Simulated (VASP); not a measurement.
A run of VASP 6.6.1 is set up as follows.

INCAR

```
SYSTEM = GeW
ALGO = Normal
EDIFF = 1E-7
EDIFFG = -0.08
ENCUT = 500
GGA = PE
GGA_COMPAT = .False.
IBRION = 2
ISIF = 3
ISMEAR = 0
LASPH = .True.
LCHARG = .False.
LREAL = .False.
LWAVE = .False.
NELM = 120
NELMIN = 4
NSW = 36
PREC = Accurate
SIGMA = 0.2
```

KPOINTS

```
k-points
0
Gamma
  6 6 6
  0 0 0
```

The input POSCAR:

```
GeW
1.0
    3.5023656000      0.0000000000      0.0000000000
    0.0000000000      3.5023656000      0.0000000000
    0.0000000000      0.0000000000      3.5023656000
Ge W
1 1
Direct
    0.5000000000      0.5000000000      0.5000000000
    0.0000000000      0.0000000000      0.0000000000
```

Potentials or basis: VASP PAW PBE potentials, release 64 (Ge_d, W_sv).

The run is started by

```bash
$ cat potpaw_PBE.64/Ge_d/POTCAR potpaw_PBE.64/W_sv/POTCAR > POTCAR
$ mpirun -np 1 vasp_std > vasp.out
```

**Question.** What does it give for the space group after relaxing (to 0.1 Å)?

**Answer.** Pm-3m (No. 221).

**Question.** What does it give for the relaxed cell?

**Answer.** a = 3.139 Å, b = 3.139 Å, c = 3.139 Å, α = 90.00°, β = 90.00°, γ = 90.00°.

Final structure:
```
CELL_PARAMETERS angstrom
3.13866 0.00000 0.00000
0.00000 3.13866 0.00000
0.00000 0.00000 3.13866
ATOMIC_POSITIONS crystal
Ge 0.50000 0.50000 0.50000
W 0.00000 0.00000 0.00000
```

Run time: the PBE cell relaxation behind this (2 atoms in its input) took 85 s of wall time on one MPI rank of Intel Xeon (Emerald Rapids). The host was shared, so the time is rough.
